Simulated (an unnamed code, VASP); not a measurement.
**MgTl2PtC6N6 in VASP and in the unnamed code**

```xyz
16
Lattice="0.0000 5.1575 5.1575 5.1575 0.0000 5.1575 5.1575 5.1575 0.0000" Properties=species:S:1:pos:R:3 pbc="T T T"
Mg    0.0000    0.0000    0.0000
Tl    2.5787    2.5787    2.5787
Tl    7.7363    7.7363    7.7363
Pt    5.1575    5.1575    5.1575
C     1.9800    5.1575    5.1575
C     5.1575    1.9800    5.1575
C     5.1575    5.1575    1.9800
C     8.3350    5.1575    5.1575
C     5.1575    8.3350    5.1575
C     5.1575    5.1575    8.3350
N     3.1500    5.1575    5.1575
N     5.1575    3.1500    5.1575
N     5.1575    5.1575    3.1500
N     7.1650    5.1575    5.1575
N     5.1575    7.1650    5.1575
N     5.1575    5.1575    7.1650
```

Alike in both runs: task single point; functional PBE; k mesh 4 × 4 × 4; occupations gaussian, width 0.1 eV; collinear spin.

|  | VASP | unnamed code |
| --- | --- | --- |
| version | VASP 6.6.1 | unnamed code |
| potentials or method | VASP PAW PBE potentials, release 64 (Mg, Tl_d, Pt, C, N) | scalar-relativistic, plane waves, PAW |
| plane-wave cutoff (eV) | 520 | 420 |
| valence electrons in the cell | 92 | 108 |

```csv
,VASP,unnamed code,unnamed code less VASP
gap on the k mesh at the Fermi level (eV),none,none,-
pressure (GPa),12.8,13.2,+0.47
rms of the force components (eV/Å),0.682,0.919,+0.2372
net moment per atom (μB),0.00,0.10,+0.100
size of the moment on the site where the two differ most (μB),0.00,0.73,+0.732
```

Site moments also hang on the region over which each program counts them. Atom by atom the forces differ by 0.306 eV/Å (rms over components). A gap of «none» marks a metal or a gap that the smearing closes. VASP's potentials hold 92 valence electrons a cell and the unnamed code's 108, so a difference there can come from the potentials and not from the codes.

Spin-orbit coupling is off throughout. Noted on VASP's run: the standard files for N, O and F lose accuracy on very short bonds.

Time and hardware:

- unnamed code: 21 s of wall time on 1 thread of an Intel Xeon 6975P-C (Granite Rapids), started by `dft run input.yaml --threads 1 --pin off --max-ram 2560MiB --backend cpu --events-out ev --progress --plain --runs-dir out`.

Each time is that of a single run on a host shared with other jobs, which can slow it. A time includes anything else that the run computed. The unnamed code was a development build.
